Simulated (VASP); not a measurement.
# Ag (Fm-3m) in VASP: further runs

The runs below take Ag through single point, relaxation of cell and atoms, with PBEsol.

Everything below comes from runs of VASP 6.6.1. Logs are shortened: lines on timing, memory, paths and dates and some standing lists are left out, and cuts for length are marked.

## Step 1: The cell of the first run

Symmetry: Fm-3m, No. 225, cubic system. The conventional cell has a = 4.027 Å, b = 4.027 Å, c = 4.027 Å, α = 90.00°, β = 90.00°, γ = 90.00°. Within 3.8 Å of Ag (site symmetry m-3m) lie 12 Ag at 2.85 Å.

## Step 2: Single point, PBEsol (16.33 Å³/atom)

Input file INCAR:

```
PREC     = Accurate       # precision mode
ENCUT    = 500            # plane-wave cutoff, eV
EDIFF    = 1E-6           # SCF threshold, eV
ISMEAR   = -1             # smearing method
SIGMA    = 0.15           # smearing width, eV
LREAL    = F              # projectors in reciprocal space
LASPH    = T              # aspherical terms in the spheres
NELM     = 120            # most SCF steps
ALGO     = Normal         # electronic algorithm
ISIF     = 2              # what is computed and relaxed
LWAVE    = F              # write WAVECAR
LCHARG   = F              # write CHGCAR
GGA      = PS             # functional
NBANDS   = 12             # bands
GGA_COMPAT= F
```

Input file KPOINTS:

```
Automatic mesh
0
Gamma
  20 20 20
```

Input file POSCAR:

```
Ag
1.0
    0.0000000000      2.0135998086      2.0135998086
    2.0135998086      0.0000000000      2.0135998086
    2.0135998086      2.0135998086      0.0000000000
Ag
1
Direct
    0.0000000000      0.0000000000      0.0000000000
```

Potentials or basis: VASP PAW PBE potentials, release 64 (Ag).

Run with:

```bash
$ cat potpaw_PBE.64/Ag/POTCAR > POTCAR
$ mpirun -np 1 vasp_std > vasp.out
```

OUTCAR:

```text
PREC = Accurate
   ENCUT = 500
   EDIFF = 1E-6
   ISMEAR = -1
   LREAL = F
   LASPH = T
   NELM = 120
   ISIF = 2
   GGA = PS

 ion  position               nearest neighbor table
   1  0.000  0.000  0.000-

  LATTYP: Found a face centered cubic cell.
 ALAT       =     4.0271996172

  Lattice vectors:

 A1 = (   0.0000000000,   2.0135998086,   2.0135998086)
 A2 = (   2.0135998086,   0.0000000000,   2.0135998086)
 A3 = (   2.0135998086,   2.0135998086,   0.0000000000)

Analysis of symmetry for initial positions (statically):
=====================================================================
 Subroutine PRICEL returns:
 Original cell was already a primitive cell.

 Routine SETGRP: Setting up the symmetry group for a
 face centered cubic supercell.

 Subroutine GETGRP returns: Found 48 space group operations
 (whereof 48 operations were pure point group operations)
 out of a pool of 48 trial point group operations.

The static configuration has the point symmetry O_h .

Analysis of symmetry for dynamics (positions and initial velocities):
=====================================================================
 Subroutine PRICEL returns:
 Original cell was already a primitive cell.

 Routine SETGRP: Setting up the symmetry group for a
 face centered cubic supercell.

 Subroutine GETGRP returns: Found 48 space group operations
 (whereof 48 operations were pure point group operations)
 out of a pool of 48 trial point group operations.

The dynamic configuration has the point symmetry O_h .

 Subroutine INISYM returns: Found 48 space group operations
 (whereof 48 operations are pure point group operations),
 and found     1 'primitive' translations

----------------------------------------------------------------------------------------

                                     Primitive cell

  volume of cell :      16.3286

  direct lattice vectors                    reciprocal lattice vectors
     0.000000000  2.013599809  2.013599809    -0.248311506  0.248311506  0.248311506
     2.013599809  0.000000000  2.013599809     0.248311506 -0.248311506  0.248311506
     2.013599809  2.013599809  0.000000000     0.248311506  0.248311506 -0.248311506

  length of vectors
     2.847660159  2.847660159  2.847660159     0.430088144  0.430088144  0.430088144

  position of ions in fractional coordinates (direct lattice)
     0.000000000  0.000000000  0.000000000

  ion indices of the primitive-cell ions
   primitive index   ion index
                 1           1

[... 78 lines left out ...]
   ISYM   =      2    0-nonsym 1-usesym 2-fastsym
   POTIM  = 0.5000    time-step for ionic-motion
   TEBEG  =    0.0;   TEEND  =   0.0 temperature during run
   PSTRESS=    0.0 pullay stress
   NELECT =      11.0000    total number of electrons
   NUPDOWN=      -1.0000    fix difference up-down
   EMIN   =  10.00;   EMAX   =-10.00  energy-range for DOS
   EFERMI =   0.00;   METHOD = LEGACY
   ISMEAR =    -1;   SIGMA  =   0.15  broadening in eV -4-tet -1-fermi 0-gaus
   EFERMI_NEDOS =   21; number of points for ismear=-14 and -15
   IALGO  =     38    algorithm
   IMIX   =      4    mixing-type and parameters
     AMIX     =   0.40;   BMIX     =  1.00
     AMIX_MAG =   1.60;   BMIX_MAG =  1.00
  volume/ion in A,a.u.               =      16.33       110.19
  Fermi-wavevector in a.u.,A,eV,Ry     =   1.435123  2.711990 28.022274  2.059579
  Thomas-Fermi vector in A             =   2.554457
   LORBIT       =      0    0 simple, 1 ext, 2 COOP (PROOUT), +10 PAW based schemes
   GGA     = PS    functional components
   LHFCALC =     F    Hartree Fock is set to
   AEXX    =    0.0000 exact exchange contribution
   IVDW    =     0    specifies the selected vdW correction
   LEPSILON=     F    determine dielectric tensor
   LRPA    =     F    only Hartree local field effects (RPA)
 non-spin polarized calculation
  energy-cutoff  :      500.00
  volume of cell :       16.33
 maximum number of plane-waves:       428
 NGX is ok and might be reduce to    24

 number of electron      11.0000002 magnetization

 Free energy of the ion-electron system (eV)
  ---------------------------------------------------
  ext. energy  EPLUGINS =         0.00000000
  ---------------------------------------------------
  free energy    TOTEN  =        -3.31744379 eV

  energy without entropy =       -3.29974912  energy(sigma->0) =       -3.30859645

 E-fermi :   8.8535     XC(G=0): -12.6724

 val. band max:        8.8139162611   @ k =   0.5000   0.3500   0.1500
 cond. band min:       8.8731473222   @ k =   0.5000   0.1000   0.0000
 fundamental gap:      0.0592310611
 Fermi energy:         8.8534846906

 k-point     1 :       0.0000    0.0000    0.0000
  band No.  band energies     occupation
      1       0.6907      2.00000
      2       3.9132      2.00000
      3       3.9132      2.00000
      4       3.9132      2.00000
      5       5.0430      2.00000
      6       5.0430      2.00000
      7      24.9197      0.00000
      8      28.7488      0.00000
      9      28.7488      0.00000
     10      28.7488      0.00000
     11      33.6807      0.00000
     12      35.1032      0.00000
[... 331 lines left out ...]
 k-point    24 :      -0.3500    0.0500    0.0000
  band No.  band energies     occupation
      1       2.3181      2.00000
      2       3.9708      2.00000
      3       4.0156      2.00000
      4       5.3276      2.00000
      5       5.5203      2.00000
      6       6.4525      2.00000
      7      15.8975      0.00000
      8      24.5466      0.00000
      9      26.8189      0.00000
     10      28.4752      0.00000
     11      32.1037      0.00000
     12      32.3186      0.00000

 [... further k-points ...]

------------------------ aborting loop because EDIFF is reached ----------------------------------------

  FORCE on cell =-STRESS in cart. coord.  units (eV):
  Direction    XX          YY          ZZ          XY          YZ          ZX
  --------------------------------------------------------------------------------------
  -------------------------------------------------------------------------------------
  Total        0.2382041      0.2382041      0.2382041      0.0000000      0.0000000     -0.0000000
  in kB       23.3727765     23.3727765     23.3727765      0.0000000      0.0000000     -0.0000000
  external PRESSURE =      23.3727765 kB  Pullay stress =       0.0000000 kB

 VOLUME and BASIS-vectors are now :
 -----------------------------------------------------------------------------
  energy-cutoff  :      500.00
  volume of cell :       16.33
      direct lattice vectors                 reciprocal lattice vectors
     0.000000000  2.013599809  2.013599809    -0.248311506  0.248311506  0.248311506
     2.013599809  0.000000000  2.013599809     0.248311506 -0.248311506  0.248311506
     2.013599809  2.013599809  0.000000000     0.248311506  0.248311506 -0.248311506

 POSITION                                       TOTAL-FORCE (eV/Angst)
 -----------------------------------------------------------------------------------
      0.00000      0.00000      0.00000         0.000000      0.000000     -0.000000
 -----------------------------------------------------------------------------------
    total drift:                               -0.000000      0.000000     -0.000000

  FREE ENERGIE OF THE ION-ELECTRON SYSTEM (eV)
  ---------------------------------------------------
  free  energy   TOTEN  =        -3.3174437896 eV

  energy  without entropy=       -3.2997491161  energy(sigma->0) =       -3.30859645
```

stdout:

```text
POSCAR found type information on POSCAR Ag
 POSCAR found :  1 types and       1 ions
 scaLAPACK will be used
 -----------------------------------------------------------------------------
|                                                                             |
|                                                                             |
|     You enforced a specific xc type in the INCAR file but a different       |
|     I HOPE YOU KNOW WHAT YOU ARE DOING!                                     |
|                                                                             |
 -----------------------------------------------------------------------------

 LDA part: xc-table for (Slater+PW92), standard interpolation
 POSCAR, INCAR and KPOINTS ok, starting setup
 FFT: planning ... GRIDC
 FFT: planning ... GRID_SOFT
 FFT: planning ... GRID
 WAVECAR not read
 entering main loop
```

It took 58 s on 1 thread of Intel Xeon (Emerald Rapids), shared host; peak memory 0.17 GiB.

What came out:

```yaml
Free_energy: -3.3174 eV
Pressure: 2.3 GPa
Band_gap_on_the_k_mesh: zero (an odd number of electrons rules out a gap without spin polarisation)
```

Caveat: the PAW data sets were made with another functional, which shifts forces and pressure a little.

## Step 3: Relaxation of cell and atoms, PBEsol

This run uses another cell than the first one, of 16.66 Å³/atom.

Input file INCAR:

```
SYSTEM = Ag
  PREC = Accurate
  ENCUT = 500
  EDIFF = 1E-7
  ISMEAR = -1
  SIGMA = 0.15
  LREAL = .False.
  LASPH = .True.
  NELM = 120
  ALGO = Normal
  ISIF = 3
  LWAVE = .False.
  LCHARG = .False.
  GGA = PS
  IBRION = 2
  NSW = 80
  EDIFFG = -0.001
  GGA_COMPAT = .False.
  NELMIN = 4
```

Input file KPOINTS:

```
regular mesh
0
Gamma
  20 20 20
  0 0 0
```

Input file POSCAR:

```
Ag
1.0
    0.0000000000      2.0272056254      2.0272056254
    2.0272056254      0.0000000000      2.0272056254
    2.0272056254      2.0272056254      0.0000000000
Ag
1
Direct
    0.0000000000      0.0000000000      0.0000000000
```

Potentials or basis: VASP PAW PBE potentials, release 64 (Ag).

Run with:

```bash
$ cat potpaw_PBE.64/Ag/POTCAR > POTCAR
$ mpirun -np 1 vasp_std > vasp.out
```

OUTCAR:

```text
SYSTEM = Ag
   PREC = Accurate
   ENCUT = 500
   EDIFF = 1E-7
   ISMEAR = -1
   LREAL = .False.
   LASPH = .True.
   NELM = 120
   ISIF = 3
   GGA = PS
   IBRION = 2
   NSW = 80
   EDIFFG = -0.001
   NELMIN = 4

 ion  position               nearest neighbor table
   1  0.000  0.000  0.000-

  LATTYP: Found a face centered cubic cell.
 ALAT       =     4.0544112508

  Lattice vectors:

 A1 = (   0.0000000000,   2.0272056254,   2.0272056254)
 A2 = (   2.0272056254,   0.0000000000,   2.0272056254)
 A3 = (   2.0272056254,   2.0272056254,   0.0000000000)

Analysis of symmetry for initial positions (statically):
=====================================================================
 Subroutine PRICEL returns:
 Original cell was already a primitive cell.

 Routine SETGRP: Setting up the symmetry group for a
 face centered cubic supercell.

 Subroutine GETGRP returns: Found 48 space group operations
 (whereof 48 operations were pure point group operations)
 out of a pool of 48 trial point group operations.

The static configuration has the point symmetry O_h .

Analysis of symmetry for dynamics (positions and initial velocities):
=====================================================================
 Subroutine PRICEL returns:
 Original cell was already a primitive cell.

 Routine SETGRP: Setting up the symmetry group for a
 face centered cubic supercell.

 Subroutine GETGRP returns: Found 48 space group operations
 (whereof 48 operations were pure point group operations)
 out of a pool of 48 trial point group operations.

The dynamic configuration has the point symmetry O_h .

 Subroutine INISYM returns: Found 48 space group operations
 (whereof 48 operations are pure point group operations),
 and found     1 'primitive' translations

----------------------------------------------------------------------------------------

                                     Primitive cell

[... 126 lines left out ...]

--------------------------------------- Ionic step        1  -------------------------------------------

 number of electron      11.0000001 magnetization

 Free energy of the ion-electron system (eV)
  ---------------------------------------------------
  ext. energy  EPLUGINS =         0.00000000
  ---------------------------------------------------
  free energy    TOTEN  =        -3.31976135 eV

  energy without entropy =       -3.30187961  energy(sigma->0) =       -3.31082048

------------------------ aborting loop because EDIFF is reached ----------------------------------------

  FORCE on cell =-STRESS in cart. coord.  units (eV):
  Direction    XX          YY          ZZ          XY          YZ          ZX
  --------------------------------------------------------------------------------------
  -------------------------------------------------------------------------------------
  Total       -0.0176535     -0.0176535     -0.0176535      0.0000000     -0.0000000      0.0000000
  in kB       -1.6975305     -1.6975305     -1.6975305      0.0000000     -0.0000000      0.0000000
  external PRESSURE =      -1.6975305 kB  Pullay stress =       0.0000000 kB
[... 57 lines left out ...]
--------------------------------------- Ionic step        3  -------------------------------------------

 number of electron      11.0000001 magnetization

 Free energy of the ion-electron system (eV)
  ---------------------------------------------------
  ext. energy  EPLUGINS =         0.00000000
  ---------------------------------------------------
  free energy    TOTEN  =        -3.31977512 eV

  energy without entropy =       -3.30190809  energy(sigma->0) =       -3.31084161

 E-fermi :   8.5804     XC(G=0): -12.5595

 val. band max:        8.5294033610   @ k =   0.5000   0.3500   0.1500
 cond. band min:       8.6225142860   @ k =   0.5000   0.1000   0.0000
 fundamental gap:      0.0931109250
 Fermi energy:         8.5803669634

 k-point     1 :       0.0000    0.0000    0.0000
  band No.  band energies     occupation
      1       0.5632      2.00000
      2       3.7153      2.00000
      3       3.7153      2.00000
      4       3.7153      2.00000
      5       4.8084      2.00000
      6       4.8084      2.00000
      7      24.6139      0.00000
      8      28.3320      0.00000
      9      28.3320      0.00000
[... 265 lines left out ...]
 k-point    24 :      -0.3500    0.0500    0.0000
  band No.  band energies     occupation
      1       2.1685      2.00000
      2       3.7720      2.00000
      3       3.8153      2.00000
      4       5.0993      2.00000
      5       5.2715      2.00000
      6       6.2131      2.00000
      7      15.5101      0.00000
      8      24.2122      0.00000
      9      26.3492      0.00000

 [... further k-points ...]

------------------------ aborting loop because EDIFF is reached ----------------------------------------

  FORCE on cell =-STRESS in cart. coord.  units (eV):
  Direction    XX          YY          ZZ          XY          YZ          ZX
  --------------------------------------------------------------------------------------
  -------------------------------------------------------------------------------------
  Total        0.0009268      0.0009268      0.0009268      0.0000000     -0.0000000     -0.0000000
  in kB        0.0892517      0.0892517      0.0892517      0.0000000     -0.0000000     -0.0000000
  external PRESSURE =       0.0892517 kB  Pullay stress =       0.0000000 kB
[... 16 lines left out ...]
  FREE ENERGIE OF THE ION-ELECTRON SYSTEM (eV)
  ---------------------------------------------------
  free  energy   TOTEN  =        -3.3197751238 eV

  energy  without entropy=       -3.3019080913  energy(sigma->0) =       -3.31084161

 reached required accuracy - stopping structural energy minimisation
```

CONTCAR:

```text
Ag
   1.00000000000000
     0.0000000000000000    2.0261869814964482    2.0261869814964482
     2.0261869814964482   -0.0000000000000000    2.0261869814964482
     2.0261869814964482    2.0261869814964482    0.0000000000000000
  Ag
     1
Direct
     0.0000000000000000    0.0000000000000000    0.0000000000000000

  0.00000000E+00  0.00000000E+00  0.00000000E+00
```

It took 54 s on 1 thread of Intel Xeon 8481C, shared host; peak memory 0.18 GiB.

What came out:

```
Free energy                           : -3.3198 eV
Relaxed volume                        : 16.64 Å³/atom
Relaxed cell                          : a = 2.865 Å, b = 2.865 Å, c = 2.865 Å, α = 60.00°, β = 60.00°, γ = 60.00°
Space group after relaxing (to 0.1 Å) : Fm-3m (No. 225)
Energy gained by relaxing             : 0.0 meV/atom
Ionic steps                           : 3
Pressure after relaxing               : 0.0 GPa
Band gap on the k mesh                : zero (an odd number of electrons rules out a gap without spin polarisation)
```

Final structure:
```
Ag
1.0
     0.00000    2.02619    2.02619
     2.02619    0.00000    2.02619
     2.02619    2.02619    0.00000
Ag
1
Direct
  0.00000 0.00000 0.00000
```

Levels at points of the mesh, in eV from the Fermi level:
| k point | band 3 | band 4 | band 5 | band 6 | band 7 | band 8 | band 9 |
| --- | --- | --- | --- | --- | --- | --- | --- |
| (0.00, 0.00, 0.00) | -4.87 | -4.87 | -3.77 | -3.77 | 16.03 | 19.75 | 19.75 |
| (0.50, 0.00, 0.00) | -4.89 | -2.94 | -2.94 | -0.53 | 3.72 | 15.27 | 18.06 |
| (0.50, 0.50, 0.00) | -2.97 | -2.72 | -2.72 | 1.51 | 6.91 | 10.72 | 10.72 |

Caveat: the PAW data sets were made with another functional, which shifts forces and pressure a little.

## Step 4: Single point, PBEsol

This run uses another cell than the first one, of 16.66 Å³/atom.

Input file INCAR:

```
ALGO = Normal ; EDIFF = 1E-6
ENCUT = 500 ; GGA = PS
GGA_COMPAT = F ; ISIF = 2
ISMEAR = -1 ; LASPH = T
LCHARG = F ; LREAL = F
LWAVE = F ; NBANDS = 12
NELM = 120 ; PREC = Accurate
SIGMA = 0.15
```

Input file KPOINTS:

```
k-points
0
Gamma
  20 20 20
```

POSCAR is that of step 3.

Run with:

```bash
$ cat potpaw_PBE.64/Ag/POTCAR > POTCAR
$ mpirun -np 1 vasp_std > vasp.out
```

Wall time 22 s (1 thread of Intel Xeon 8481C, shared host); peak memory 0.18 GiB.

It converged, with:

| Property | Result |
| --- | --- |
| Free energy | -3.3198 eV |
| Pressure | -0.2 GPa |
| Band gap on the k mesh | zero (an odd number of electrons rules out a gap without spin polarisation) |

Levels at points of the mesh, in eV from the Fermi level:
```csv
k point,band 3,band 4,band 5,band 6,band 7,band 8,band 9,band 10
"(0.00, 0.00, 0.00)",-4.86,-4.86,-3.77,-3.77,16.03,19.74,19.74,19.74
"(0.50, 0.00, 0.00)",-4.88,-2.94,-2.94,-0.53,3.71,15.27,18.05,18.05
"(0.50, 0.50, 0.00)",-2.97,-2.72,-2.72,1.52,6.89,10.72,10.72,17.44
```

Caveat: the PAW data sets were made with another functional, which shifts forces and pressure a little.

## Step 5: Summary

```csv
task,cell,gap on the mesh (eV),pressure (GPa)
single point,"a = 2.848 Å, angles 60.0°, 1 atom",none,2.3
relaxation of cell and atoms,"relaxed from a = 2.867 Å, angles 60.0°, 1 atom",none,0.0
single point,"a = 2.867 Å, angles 60.0°, 1 atom",none,-0.2
```

Alike in all rows: level PBEsol; potentials or basis VASP PAW PBE potentials, release 64 (Ag); no spin polarisation; k mesh 20 × 20 × 20; cutoff (eV) 500; smearing fermi-dirac 0.15 eV.

Caveats: the PAW data sets were made with another functional, which shifts forces and pressure a little.

Total energies depend on the potentials used, so only differences within one code and one set of settings carry meaning.

The gap in the log of VASP goes by the Fermi energy; the results here count the filled bands.